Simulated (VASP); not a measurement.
# In4SbAs3 (P-43m) in VASP: a series of runs, part 2 of 2

VASP 6.6.1. Earlier steps stand in the parts before.

### 5 Relaxation of cell and atoms, PBE

This run uses another cell than the first one, of 27.91 Å³/atom, 0.925 times its volume.

Contents of INCAR:

```
SYSTEM = In4SbAs3
PREC = Accurate
ENCUT = 600
EDIFF = 1E-7
ISMEAR = -1
SIGMA = 0.02
LREAL = .FALSE.
LASPH = .TRUE.
NELM = 100
ALGO = Normal
ISIF = 3
LWAVE = .FALSE.
LCHARG = .FALSE.
GGA = PE
IBRION = 2
NSW = 80
EDIFFG = -0.005
```

Contents of KPOINTS:

```
Automatic mesh
0
G
  4 4 4
  0 0 0
```

Contents of POSCAR:

```
In4SbAs3
1.0
    6.0666234236      0.0000000000      0.0000000000
    0.0000000000      6.0666234236      0.0000000000
    0.0000000000      0.0000000000      6.0666234236
As In Sb
3 4 1
Direct
    0.5000000000      0.0000000000      0.0000000000
    0.0000000000      0.5000000000      0.0000000000
    0.0000000000      0.0000000000      0.5000000000
    0.2500000000      0.7500000000      0.7500000000
    0.7500000000      0.2500000000      0.7500000000
    0.7500000000      0.7500000000      0.2500000000
    0.2500000000      0.2500000000      0.2500000000
    0.5000000000      0.5000000000      0.5000000000
```

Potentials or basis: VASP PAW PBE potentials, release 64 (As, In_d, Sb).

The run is started by

```bash
$ cat potpaw_PBE.64/As/POTCAR potpaw_PBE.64/In_d/POTCAR potpaw_PBE.64/Sb/POTCAR > POTCAR
$ mpirun -np 1 vasp_std > vasp.out
```

OUTCAR:

```text
SYSTEM = In4SbAs3
   PREC = Accurate
   ENCUT = 600
   EDIFF = 1E-7
   ISMEAR = -1
   LREAL = .FALSE.
   LASPH = .TRUE.
   NELM = 100
   ISIF = 3
   GGA = PE
   IBRION = 2
   NSW = 80
   EDIFFG = -0.005

 ion  position               nearest neighbor table
   1  0.500  0.000  0.000-   4 2.63   5 2.63   6 2.63   7 2.63
   2  0.000  0.500  0.000-   4 2.63   5 2.63   6 2.63   7 2.63
   3  0.000  0.000  0.500-   4 2.63   5 2.63   6 2.63   7 2.63
   4  0.250  0.750  0.750-   1 2.63   2 2.63   3 2.63   8 2.63
   5  0.750  0.250  0.750-   1 2.63   2 2.63   3 2.63   8 2.63
   6  0.750  0.750  0.250-   1 2.63   2 2.63   3 2.63   8 2.63
   7  0.250  0.250  0.250-   1 2.63   2 2.63   3 2.63   8 2.63
   8  0.500  0.500  0.500-   4 2.63   5 2.63   6 2.63   7 2.63

  LATTYP: Found a simple cubic cell.
 ALAT       =     6.0666234236

  Lattice vectors:

 A1 = (   6.0666234236,   0.0000000000,   0.0000000000)
 A2 = (   0.0000000000,   6.0666234236,   0.0000000000)
 A3 = (   0.0000000000,   0.0000000000,   6.0666234236)

Analysis of symmetry for initial positions (statically):
=====================================================================
 Subroutine PRICEL returns:
 Original cell was already a primitive cell.

 Routine SETGRP: Setting up the symmetry group for a
 simple cubic supercell.

 Subroutine GETGRP returns: Found 24 space group operations
 (whereof 24 operations were pure point group operations)
 out of a pool of 48 trial point group operations.

The static configuration has the point symmetry T_d .

Analysis of symmetry for dynamics (positions and initial velocities):
=====================================================================
 Subroutine PRICEL returns:
 Original cell was already a primitive cell.

 Routine SETGRP: Setting up the symmetry group for a
 simple cubic supercell.

 Subroutine GETGRP returns: Found 24 space group operations
 (whereof 24 operations were pure point group operations)
 out of a pool of 48 trial point group operations.

The dynamic configuration has the point symmetry T_d .

 Subroutine INISYM returns: Found 24 space group operations
 (whereof 24 operations are pure point group operations),
 and found     1 'primitive' translations

----------------------------------------------------------------------------------------

                                     Primitive cell

  volume of cell :     223.2755

  direct lattice vectors                    reciprocal lattice vectors
     6.066623424  0.000000000  0.000000000     0.164836340  0.000000000  0.000000000
     0.000000000  6.066623424  0.000000000     0.000000000  0.164836340  0.000000000
     0.000000000  0.000000000  6.066623424     0.000000000  0.000000000  0.164836340

  length of vectors
     6.066623424  6.066623424  6.066623424     0.164836340  0.164836340  0.164836340

  position of ions in fractional coordinates (direct lattice)
     0.500000000  0.000000000  0.000000000
     0.000000000  0.500000000  0.000000000
     0.000000000  0.000000000  0.500000000
     0.250000000  0.750000000  0.750000000
     0.750000000  0.250000000  0.750000000
     0.750000000  0.750000000  0.250000000
     0.250000000  0.250000000  0.250000000
     0.500000000  0.500000000  0.500000000

  ion indices of the primitive-cell ions
   primitive index   ion index
                 1           1
                 2           2
                 3           3
                 4           4
                 5           5
                 6           6
                 7           7
                 8           8

----------------------------------------------------------------------------------------

 KPOINTS: Automatic mesh

Automatic generation of k-mesh.
 Grid dimensions read from file:
 generate k-points for:    4    4    4

 Generating k-lattice:

  Cartesian coordinates                     Fractional coordinates (reciprocal lattice)
     0.041209085  0.000000000  0.000000000     0.250000000  0.000000000  0.000000000
     0.000000000  0.041209085  0.000000000     0.000000000  0.250000000  0.000000000
     0.000000000  0.000000000  0.041209085     0.000000000  0.000000000  0.250000000

  Length of vectors
     0.041209085  0.041209085  0.041209085

  Shift w.r.t. Gamma in fractional coordinates (k-lattice)
     0.000000000  0.000000000  0.000000000

 Subroutine IBZKPT returns following result:
 ===========================================

 Found     10 irreducible k-points:

 Following reciprocal coordinates:
            Coordinates               Weight
  0.000000  0.000000  0.000000      1.000000
  0.250000  0.000000  0.000000      6.000000
  0.500000  0.000000  0.000000      3.000000
  0.250000  0.250000  0.000000     12.000000
  0.500000  0.250000  0.000000     12.000000
  0.500000  0.500000  0.000000      3.000000
  0.250000  0.250000  0.250000      8.000000
  0.500000  0.250000  0.250000     12.000000
  0.500000  0.500000  0.250000      6.000000
  0.500000  0.500000  0.500000      1.000000
   k-points           NKPTS =     10   k-points in BZ     NKDIM =     10   number of bands    NBANDS=     43
   number of dos      NEDOS =    301   number of ions     NIONS =      8
   total plane-waves  NPLWV = 110592
   dimension x,y,z NGX =    48 NGY =   48 NGZ =   48
   dimension x,y,z NGXF=    96 NGYF=   96 NGZF=   96
   ions per type =               3   4   1
   NGX,Y,Z   is equivalent  to a cutoff of  13.15, 13.15, 13.15 a.u.
   NGXF,Y,Z  is equivalent  to a cutoff of  26.31, 26.31, 26.31 a.u.
 SYSTEM =  In4SbAs3
   PREC   = accura    normal or accurate (medium, high low for compatibility)
   ISTART =      0    job   : 0-new  1-cont  2-samecut
   ICHARG =      2    charge: 1-file 2-atom 10-const
   ISPIN  =      1    spin polarized calculation?
   LNONCOLLINEAR =      F non collinear calculations
   LSORBIT =      F    spin-orbit coupling
   LASPH  =      T    aspherical Exc in radial PAW
   ENCUT  =  600.0 eV  44.10 Ry    6.64 a.u.  12.12 12.12 12.12*2*pi/ulx,y,z
   NELM   =    100;   NELMIN=  2; NELMDL= -5     # of ELM steps
   EDIFF  = 0.1E-06   stopping-criterion for ELM
   LREAL  =      F    real-space projection
   EDIFFG = -.5E-02   stopping-criterion for IOM
   NSW    =     80    number of steps for IOM
   IBRION =      2    ionic relax: 0-MD 1-quasi-New 2-CG
   NFREE  =      1    steps in history (QN), initial steepest desc. (CG)
   ISIF   =      3    stress and relaxation
   ISYM   =      2    0-nonsym 1-usesym 2-fastsym
   POTIM  = 0.5000    time-step for ionic-motion
   TEBEG  =    0.0;   TEEND  =   0.0 temperature during run
   PSTRESS=    0.0 pullay stress
   NELECT =      72.0000    total number of electrons
   NUPDOWN=      -1.0000    fix difference up-down
   EMIN   =  10.00;   EMAX   =-10.00  energy-range for DOS
   EFERMI =   0.00;   METHOD = LEGACY
   ISMEAR =    -1;   SIGMA  =   0.02  broadening in eV -4-tet -1-fermi 0-gaus
   EFERMI_NEDOS =   21; number of points for ismear=-14 and -15
   IALGO  =     38    algorithm
   IMIX   =      4    mixing-type and parameters
     AMIX     =   0.40;   BMIX     =  1.00
     AMIX_MAG =   1.60;   BMIX_MAG =  1.00
  volume/ion in A,a.u.               =      27.91       188.34
  Fermi-wavevector in a.u.,A,eV,Ry     =   1.122635  2.121473 17.147553  1.260310
  Thomas-Fermi vector in A             =   2.259296
   LORBIT       =      0    0 simple, 1 ext, 2 COOP (PROOUT), +10 PAW based schemes
   GGA     = PE    functional components
   LHFCALC =     F    Hartree Fock is set to
   AEXX    =    0.0000 exact exchange contribution
   IVDW    =     0    specifies the selected vdW correction
   LEPSILON=     F    determine dielectric tensor
   LRPA    =     F    only Hartree local field effects (RPA)
 conjugate gradient relaxation of ions
 non-spin polarized calculation
  energy-cutoff  :      600.00
  volume of cell :      223.28
 maximum number of plane-waves:      7568
   NGX = 25   NGY = 25   NGZ = 25

--------------------------------------- Ionic step        1  -------------------------------------------

 number of electron      72.0000032 magnetization

 Free energy of the ion-electron system (eV)
  ---------------------------------------------------
  ext. energy  EPLUGINS =         0.00000000
  ---------------------------------------------------
  free energy    TOTEN  =       -29.21528494 eV

  energy without entropy =      -29.21389874  energy(sigma->0) =      -29.21459184

 E-fermi :   5.1901     XC(G=0):  -9.1798

 val. band max:        5.1773564234   @ k =   0.0000   0.0000   0.0000
 cond. band min:       5.8837227214   @ k =   0.5000   0.5000   0.5000
 fundamental gap:      0.7063662980
 Fermi energy:         5.1900617066

 k-point     1 :       0.0000    0.0000    0.0000
  band No.  band energies     occupation
      1      -9.6263      2.00000
      2      -9.5601      2.00000
      3      -9.5601      2.00000
      4      -9.4225      2.00000
      5      -9.4225      2.00000
      6      -9.4225      2.00000
[... 782 lines left out ...]
  energy  without entropy=      -29.9581098794  energy(sigma->0) =      -29.95870697

--------------------------------------- Ionic step        9  -------------------------------------------

 number of electron      72.0000004 magnetization

 Free energy of the ion-electron system (eV)
  ---------------------------------------------------
  ext. energy  EPLUGINS =         0.00000000
  ---------------------------------------------------
  free energy    TOTEN  =       -29.95931718 eV

  energy without entropy =      -29.95812299  energy(sigma->0) =      -29.95872008

 E-fermi :   4.0399     XC(G=0):  -8.6838

 val. band max:        4.0260194392   @ k =   0.0000   0.0000   0.0000
 cond. band min:       4.5079252480   @ k =   0.5000   0.5000   0.5000
 fundamental gap:      0.4819058088
 Fermi energy:         4.0398852438

 k-point     1 :       0.0000    0.0000    0.0000
  band No.  band energies     occupation
      1     -10.4514      2.00000
      2     -10.4514      2.00000
      3     -10.4363      2.00000
      4     -10.3313      2.00000
      5     -10.3313      2.00000
      6     -10.3313      2.00000
[... 484 lines left out ...]
  FREE ENERGIE OF THE ION-ELECTRON SYSTEM (eV)
  ---------------------------------------------------
  free  energy   TOTEN  =       -29.9593171765 eV

  energy  without entropy=      -29.9581229917  energy(sigma->0) =      -29.95872008

 reached required accuracy - stopping structural energy minimisation
```

Wall time 6.5 min (1 thread of Intel Xeon 6975P-C (Granite Rapids), shared host); peak memory 0.41 GiB.

Results:

* Free energy: -29.9593 eV
* Relaxed volume: 31.31 Å³/atom
* Relaxed cell: a = 6.303 Å, b = 6.303 Å, c = 6.303 Å, α = 90.00°, β = 90.00°, γ = 90.00°
* Space group after relaxing (to 0.05 Å): P-43m (No. 215)
* Energy gained by relaxing: 93.0 meV/atom
* Ionic steps: 9
* Pressure after relaxing: 0.0 GPa
* Band gap on the k mesh: zero (filled and empty bands touch)

Step by step:
```tsv
step	energy change (eV)	largest force (eV/Å)	pressure (GPa)	volume (Å³)
1	0.0000	1.3005	7.20	223.28
2	-0.6119	0.1811	-2.35	266.28
3	-0.7070	0.4210	-0.39	253.14
4	-0.7354	0.2069	-0.14	251.44
5	-0.7438	0.0119	0.10	249.89
6	-0.7438	0.0203	0.09	249.95
7	-0.7440	0.0047	-0.04	250.65
8	-0.7440	0.0087	-0.01	250.49
9	-0.7440	0.0025	0.00	250.45
```

Final structure:
```
As In Sb
1.0
     6.30339    0.00000    0.00000
     0.00000    6.30339    0.00000
     0.00000    0.00000    6.30339
As In Sb
3 4 1
Direct
  0.50000 0.00000 0.00000
  0.00000 0.50000 0.00000
  0.00000 0.00000 0.50000
  0.24204 0.75796 0.75796
  0.75796 0.24204 0.75796
  0.75796 0.75796 0.24204
  0.24204 0.24204 0.24204
  0.50000 0.50000 0.50000
```

Caveat: spin-orbit coupling is left out, which moves the levels of the heavy elements.

### 6 The runs side by side

```tsv
task	level	cell	cutoff (eV)	gap on the mesh (eV)	pressure (GPa)	largest force (eV/Å)
single point	PBE	a = 6.225 Å, 8 atoms	520	none	1.8	-
single point	PBE	a = 6.301 Å, 8 atoms	520	none	0.1	0.01
single point	r2SCAN	a = 6.225 Å, 8 atoms	520	none	0.0	0.01
relaxation of cell and atoms	PBE	relaxed from a = 6.067 Å, 8 atoms	600	none	0.0	-
```

Alike in all rows: potentials or basis VASP PAW PBE potentials, release 64 (As, In_d, Sb); no spin polarisation; k mesh 4 × 4 × 4; smearing fermi-dirac 0.02 eV.

Caveats: spin-orbit coupling is left out, which moves the levels of the heavy elements; the PAW data sets were made with another functional, which shifts forces and pressure a little (some runs).

Total energies depend on the potentials used, so only differences within one code and one set of settings carry meaning.
